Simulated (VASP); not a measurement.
# ZnSb2C (P1) in VASP: notebook

Aim: see how the results for ZnSb2C move with the level of theory and the settings. Levels: PBE, r2SCAN. Tasks: single point.

Everything below comes from runs of VASP 6.6.1. Logs are shortened: lines on timing, memory, paths and dates and some standing lists are left out, and cuts for length are marked.

## (1) The cell of the first run

The typed cell holds 16 atoms: a = 7.655 Å, b = 7.655 Å, c = 5.971 Å, α = 90.00°, β = 90.00°, γ = 90.00°.

## (2) Single point, PBE

Contents of INCAR:

```
ALGO = Normal
EDIFF = 1E-6
ENCUT = 520
GGA = PE
ISIF = 2
ISMEAR = -1
LASPH = True
LCHARG = False
LREAL = Auto
LWAVE = False
NBANDS = 66
NELM = 60
PREC = Accurate
SIGMA = 0.146
```

Contents of KPOINTS:

```
k-points
0
Gamma
  2 2 2
```

Contents of POSCAR:

```
ZnSb2C
1.0
    7.6547581630      0.0000000000      0.0000000000
    0.0000000000      7.6547581630      0.0000000000
    0.0000000000      0.0000000000      5.9708967051
Zn Sb C
4 8 4
Direct
    0.0227471589      0.0209874690     -0.0059352894
   -0.0037464280      0.4971445105     -0.0100467322
    0.5110536371     -0.0038890843      0.0140836468
    0.5021790262      0.4996287170      0.0057890802
   -0.0112027053      0.2640345987      0.3070245711
    0.2537877695     -0.0047979308      0.7399558589
    0.0159506019      0.7323753253      0.2798427242
    0.2527075263      0.4942612058      0.7051646022
    0.4972026443      0.2532532000      0.2704454757
    0.7598834445     -0.0064975273      0.6980296605
    0.4875581854      0.7452158355      0.2960578766
    0.7408376436      0.5075832466      0.7175240523
    0.2515364900      0.2486320220      0.4988592413
    0.2540287960      0.7216700884      0.4603603338
    0.7333733974      0.2619279352      0.4851487378
    0.7343230028      0.7795280887      0.4646196605
```

Potentials or basis: VASP PAW PBE potentials, release 64 (Zn, Sb, C).

On the command line:

```bash
cat potpaw_PBE.64/Zn/POTCAR potpaw_PBE.64/Sb/POTCAR potpaw_PBE.64/C/POTCAR > POTCAR
mpirun -np 1 vasp_std > vasp.out
```

OUTCAR:

```text
EDIFF = 1E-6
   ENCUT = 520
   GGA = PE
   ISIF = 2
   ISMEAR = -1
   LASPH = True
   LREAL = Auto
   NELM = 60
   PREC = Accurate

 ion  position               nearest neighbor table
   1  0.023  0.021  0.994-   6 2.34   5 2.65  10 2.69   7 2.79
   2  0.996  0.497  0.990-   7 2.50  12 2.54   8 2.60   5 2.60
   3  0.511  0.996  0.014-   9 2.50  11 2.56   6 2.56  10 2.68
   4  0.502  0.500  0.006-   9 2.46  12 2.51  11 2.56   8 2.62
   5  0.989  0.264  0.307-  15 2.23  13 2.32   2 2.60   1 2.65  10 3.58   8 3.58   7 3.59  12 3.62
                             9 3.77
   6  0.254  0.995  0.740-   1 2.34  13 2.42   3 2.56  14 2.68  11 3.73
   7  0.016  0.732  0.280-  14 2.12  16 2.45   2 2.50   1 2.79   5 3.59  11 3.61   8 3.61  10 3.75
                            12 3.77
   8  0.253  0.494  0.705-  13 2.25  14 2.27   2 2.60   4 2.62   5 3.58  11 3.59   7 3.61   9 3.69
                            12 3.74
   9  0.497  0.253  0.270-  15 2.22  13 2.32   4 2.46   3 2.50   8 3.69  11 3.77   5 3.77
  10  0.760  0.994  0.698-  16 2.16  15 2.42   3 2.68   1 2.69   5 3.58  11 3.70  12 3.72   7 3.75

  11  0.488  0.745  0.296-  14 2.05  16 2.16   4 2.56   3 2.56   8 3.59   7 3.61  12 3.66  10 3.70
                             6 3.73   9 3.77
  12  0.741  0.508  0.718-  15 2.34   4 2.51   2 2.54  16 2.57   5 3.62  11 3.66  10 3.72   8 3.74
                             7 3.77
  13  0.252  0.249  0.499-   8 2.25   5 2.32   9 2.32   6 2.42
  14  0.254  0.722  0.460-  11 2.05   7 2.12   8 2.27   6 2.68
  15  0.733  0.262  0.485-   9 2.22   5 2.23  12 2.34  10 2.42
  16  0.734  0.780  0.465-  11 2.16  10 2.16   7 2.45  12 2.57

  LATTYP: Found a simple tetragonal cell.
 ALAT       =     7.6547581630
 C/A-ratio  =     0.7800242121

  Lattice vectors:

 A1 = (   7.6547581630,   0.0000000000,   0.0000000000)
 A2 = (   0.0000000000,   7.6547581630,   0.0000000000)
 A3 = (   0.0000000000,   0.0000000000,   5.9708967051)

Analysis of symmetry for initial positions (statically):
=====================================================================
 Subroutine PRICEL returns:
 Original cell was already a primitive cell.

 Routine SETGRP: Setting up the symmetry group for a
 simple tetragonal supercell.

 Subroutine GETGRP returns: Found  1 space group operations
 (whereof  1 operations were pure point group operations)
 out of a pool of 16 trial point group operations.

The static configuration has the point symmetry C_1 .

Analysis of symmetry for dynamics (positions and initial velocities):
=====================================================================
 Subroutine PRICEL returns:
 Original cell was already a primitive cell.

 Routine SETGRP: Setting up the symmetry group for a
 simple tetragonal supercell.

 Subroutine GETGRP returns: Found  1 space group operations
 (whereof  1 operations were pure point group operations)
 out of a pool of 16 trial point group operations.

The dynamic configuration has the point symmetry C_1 .

 Subroutine INISYM returns: Found  1 space group operations
 (whereof  1 operations are pure point group operations),
 and found     1 'primitive' translations

----------------------------------------------------------------------------------------

                                     Primitive cell

  volume of cell :     349.8666

  direct lattice vectors                    reciprocal lattice vectors
     7.654758163  0.000000000  0.000000000     0.130637700  0.000000000  0.000000000
     0.000000000  7.654758163  0.000000000     0.000000000  0.130637700  0.000000000
     0.000000000  0.000000000  5.970896705     0.000000000  0.000000000  0.167479032

  length of vectors
     7.654758163  7.654758163  5.970896705     0.130637700  0.130637700  0.167479032

  position of ions in fractional coordinates (direct lattice)
     0.022747159  0.020987469  0.994064711
     0.996253572  0.497144511  0.989953268
     0.511053637  0.996110916  0.014083647
     0.502179026  0.499628717  0.005789080
     0.988797295  0.264034599  0.307024571
     0.253787770  0.995202069  0.739955859
[... 8 lines left out ...]
     0.733373397  0.261927935  0.485148738
     0.734323003  0.779528089  0.464619660

  ion indices of the primitive-cell ions
   primitive index   ion index
                 1           1
                 2           2
                 3           3
                 4           4
                 5           5
                 6           6
[... 8 lines left out ...]
                15          15
                16          16

----------------------------------------------------------------------------------------

 KPOINTS: k-points

Automatic generation of k-mesh.
 Grid dimensions read from file:
 generate k-points for:    2    2    2

 Generating k-lattice:

  Cartesian coordinates                     Fractional coordinates (reciprocal lattice)
     0.065318850  0.000000000  0.000000000     0.500000000  0.000000000  0.000000000
     0.000000000  0.065318850  0.000000000     0.000000000  0.500000000  0.000000000
     0.000000000  0.000000000  0.083739516     0.000000000  0.000000000  0.500000000

  Length of vectors
     0.065318850  0.065318850  0.083739516

  Shift w.r.t. Gamma in fractional coordinates (k-lattice)
     0.000000000  0.000000000  0.000000000

 Subroutine IBZKPT returns following result:
 ===========================================

 Found      8 irreducible k-points:

 Following reciprocal coordinates:
            Coordinates               Weight
  0.000000  0.000000  0.000000      1.000000
  0.500000  0.000000  0.000000      1.000000
  0.000000  0.500000  0.000000      1.000000
  0.500000  0.500000  0.000000      1.000000
  0.000000  0.000000  0.500000      1.000000
  0.500000  0.000000  0.500000      1.000000
  0.000000  0.500000  0.500000      1.000000
  0.500000  0.500000  0.500000      1.000000
   k-points           NKPTS =      8   k-points in BZ     NKDIM =      8   number of bands    NBANDS=     66
   number of dos      NEDOS =    301   number of ions     NIONS =     16
   total plane-waves  NPLWV = 172800
   dimension x,y,z NGX =    60 NGY =   60 NGZ =   48
   dimension x,y,z NGXF=   120 NGYF=  120 NGZF=   96
   ions per type =               4   8   4
   NGX,Y,Z   is equivalent  to a cutoff of  13.03, 13.03, 13.36 a.u.
   NGXF,Y,Z  is equivalent  to a cutoff of  26.06, 26.06, 26.73 a.u.
 SYSTEM =  unknown system
   PREC   = accura    normal or accurate (medium, high low for compatibility)
   ISTART =      0    job   : 0-new  1-cont  2-samecut
   ICHARG =      2    charge: 1-file 2-atom 10-const
   ISPIN  =      1    spin polarized calculation?
   LNONCOLLINEAR =      F non collinear calculations
   LSORBIT =      F    spin-orbit coupling
   LASPH  =      T    aspherical Exc in radial PAW
   ENCUT  =  520.0 eV  38.22 Ry    6.18 a.u.  14.23 14.23 11.10*2*pi/ulx,y,z
   NELM   =     60;   NELMIN=  2; NELMDL= -5     # of ELM steps
   EDIFF  = 0.1E-05   stopping-criterion for ELM
   LREAL  =      T    real-space projection
   EDIFFG = 0.1E-04   stopping-criterion for IOM
   NSW    =      0    number of steps for IOM
   IBRION =     -1    ionic relax: 0-MD 1-quasi-New 2-CG
   NFREE  =      0    steps in history (QN), initial steepest desc. (CG)
   ISIF   =      2    stress and relaxation
   ISYM   =      2    0-nonsym 1-usesym 2-fastsym
   POTIM  = 0.5000    time-step for ionic-motion
   TEBEG  =    0.0;   TEEND  =   0.0 temperature during run
   PSTRESS=    0.0 pullay stress
   NELECT =     104.0000    total number of electrons
   NUPDOWN=      -1.0000    fix difference up-down
   EMIN   =  10.00;   EMAX   =-10.00  energy-range for DOS
   EFERMI =   0.00;   METHOD = LEGACY
   ISMEAR =    -1;   SIGMA  =   0.15  broadening in eV -4-tet -1-fermi 0-gaus
   EFERMI_NEDOS =   21; number of points for ismear=-14 and -15
   IALGO  =     38    algorithm
   IMIX   =      4    mixing-type and parameters
     AMIX     =   0.40;   BMIX     =  1.00
     AMIX_MAG =   1.60;   BMIX_MAG =  1.00
  volume/ion in A,a.u.               =      21.87       147.56
  Fermi-wavevector in a.u.,A,eV,Ry     =   1.092576  2.064670 16.241587  1.193723
  Thomas-Fermi vector in A             =   2.228845
   LORBIT       =      0    0 simple, 1 ext, 2 COOP (PROOUT), +10 PAW based schemes
   GGA     = PE    functional components
   LHFCALC =     F    Hartree Fock is set to
   AEXX    =    0.0000 exact exchange contribution
   IVDW    =     0    specifies the selected vdW correction
   LEPSILON=     F    determine dielectric tensor
   LRPA    =     F    only Hartree local field effects (RPA)
 non-spin polarized calculation
  energy-cutoff  :      520.00
  volume of cell :      349.87
 maximum number of plane-waves:      9444
 NGX is ok and might be reduce to    60
   NGX = 29   NGY = 29   NGZ = 23

 number of electron     104.0000005 magnetization

 Free energy of the ion-electron system (eV)
  ---------------------------------------------------
  ext. energy  EPLUGINS =         0.00000000
  ---------------------------------------------------
  free energy    TOTEN  =       -61.32596185 eV

  energy without entropy =      -60.87337604  energy(sigma->0) =      -61.09966894

 E-fermi :   6.1337     XC(G=0):  -9.7635

 val. band max:        6.0836188930   @ k =   0.0000   0.5000   0.5000
 cond. band min:       6.1666113472   @ k =   0.0000   0.5000   0.5000
 fundamental gap:      0.0829924542
 Fermi energy:         6.1336950909

 k-point     1 :       0.0000    0.0000    0.0000
  band No.  band energies     occupation
      1      -7.9689      2.00000
      2      -6.8899      2.00000
      3      -6.4634      2.00000
      4      -5.3641      2.00000
      5      -4.8427      2.00000
      6      -4.4969      2.00000
[... 56 lines left out ...]
     63       8.7341      0.00000
     64       9.0090      0.00000

 k-point     2 :       0.5000    0.0000    0.0000
  band No.  band energies     occupation
      1      -7.6438      2.00000
      2      -7.2910      2.00000
      3      -6.3921      2.00000
      4      -6.0989      2.00000
      5      -4.3311      2.00000
      6      -4.2550      2.00000
[... 458 lines left out ...]
     63       9.0137      0.00000
     64       9.2029      0.00000
 [bands above 64 left out]

------------------------ aborting loop because EDIFF is reached ----------------------------------------

  FORCE on cell =-STRESS in cart. coord.  units (eV):
  Direction    XX          YY          ZZ          XY          YZ          ZX
  --------------------------------------------------------------------------------------
  -------------------------------------------------------------------------------------
  Total       12.8942857      1.9762978      7.7617469     -0.0774769      2.6362915     -2.3596749
  in kB       59.0480233      9.0502476     35.5441027     -0.3547975     12.0726195    -10.8058828
  external PRESSURE =      34.5474579 kB  Pullay stress =       0.0000000 kB

 VOLUME and BASIS-vectors are now :
 -----------------------------------------------------------------------------
  energy-cutoff  :      520.00
  volume of cell :      349.87
      direct lattice vectors                 reciprocal lattice vectors
     7.654758163  0.000000000  0.000000000     0.130637700  0.000000000  0.000000000
     0.000000000  7.654758163  0.000000000     0.000000000  0.130637700  0.000000000
     0.000000000  0.000000000  5.970896705     0.000000000  0.000000000  0.167479032

 POSITION                                       TOTAL-FORCE (eV/Angst)
 -----------------------------------------------------------------------------------
      0.17412      0.16065      5.93546        -1.636258     -0.066396      1.750127
      7.62608      3.80552      5.91091         0.144934     -0.352691     -0.443526
      3.91199      7.62499      0.08409         0.322747     -0.315623     -0.626029
      3.84406      3.82454      0.03457        -0.316936      0.518594     -0.421556
      7.56900      2.02112      1.83321         0.416478     -0.612462     -0.174884
      1.94268      7.61803      4.41820         1.534688      0.289576     -2.625884
[... 8 lines left out ...]
      5.61380      2.00500      2.89677         0.066044     -0.126965      1.047432
      5.62106      5.96710      2.77420         0.923701     -1.241601      0.863096
 -----------------------------------------------------------------------------------
    total drift:                               -0.006154      0.020631     -0.007616

  FREE ENERGIE OF THE ION-ELECTRON SYSTEM (eV)
  ---------------------------------------------------
  free  energy   TOTEN  =       -61.3259618468 eV

  energy  without entropy=      -60.8733760411  energy(sigma->0) =      -61.09966894
```

It took 8.9 min on 1 thread of Intel Xeon 8259CL, shared host; peak memory 0.48 GiB.

What came out:

- Free energy: -61.3260 eV
- Pressure: 3.5 GPa
- Largest force: 3.055 eV/Å
- Band gap on the k mesh: zero (bands 52 and 53 overlap by 0.42 eV)

Forces in eV/Å, atoms in the order of the input:
```
Zn  -1.636 -0.066  1.750
Zn   0.145 -0.353 -0.444
Zn   0.323 -0.316 -0.626
Zn  -0.317  0.519 -0.422
Sb   0.416 -0.612 -0.175
Sb   1.535  0.290 -2.626
Sb  -1.224  1.335 -0.133
Sb   0.162 -0.021 -0.350
Sb  -0.472 -0.364  1.373
Sb  -0.412  0.883 -0.034
Sb   1.286  0.259 -1.241
Sb   0.069  0.071 -1.576
C    0.084 -0.224  0.092
C   -0.947 -0.030  2.500
C    0.066 -0.127  1.047
C    0.924 -1.242  0.863
```

Levels at points of the mesh, in eV from the Fermi level:
| k point | band 48 | band 49 | band 50 | band 51 | band 52 | band 53 | band 54 | band 55 | band 56 | band 57 |
| --- | --- | --- | --- | --- | --- | --- | --- | --- | --- | --- |
| (0.00, 0.00, 0.00) | -1.84 | -0.93 | -0.23 | 0.10 | 0.13 | 0.24 | 0.32 | 0.46 | 0.49 | 0.87 |
| (0.50, 0.00, 0.00) | -2.11 | -1.96 | -1.82 | -0.37 | -0.22 | 0.54 | 0.59 | 0.77 | 0.95 | 1.39 |
| (0.00, 0.50, 0.00) | -2.23 | -2.04 | -1.70 | -0.62 | -0.39 | 0.26 | 0.40 | 0.49 | 1.06 | 1.47 |
| (0.50, 0.50, 0.00) | -2.39 | -1.66 | -1.56 | -1.41 | -1.30 | 0.19 | 0.54 | 0.71 | 0.91 | 0.93 |
| (0.00, 0.00, 0.50) | -1.70 | -1.18 | -1.05 | -0.41 | -0.37 | -0.29 | 0.15 | 0.39 | 0.42 | 1.20 |
| (0.50, 0.00, 0.50) | -2.21 | -2.09 | -1.93 | -0.25 | 0.05 | 0.18 | 0.28 | 0.59 | 0.76 | 1.38 |
| (0.00, 0.50, 0.50) | -2.12 | -1.94 | -1.67 | -0.24 | -0.05 | 0.03 | 0.10 | 0.60 | 0.74 | 1.39 |
| (0.50, 0.50, 0.50) | -1.80 | -1.40 | -1.30 | -1.06 | -0.98 | 0.53 | 0.88 | 0.99 | 1.08 | 1.23 |

Caveat: the k points lie up to 0.53 Å⁻¹ apart; the atoms stand as in a frame of molecular dynamics; spin-orbit coupling is left out, which moves the levels of the heavy elements; forces of over 1 eV/Å act on the atoms, so gaps and moduli don't describe the material at rest.

[end of part 1 of 2]
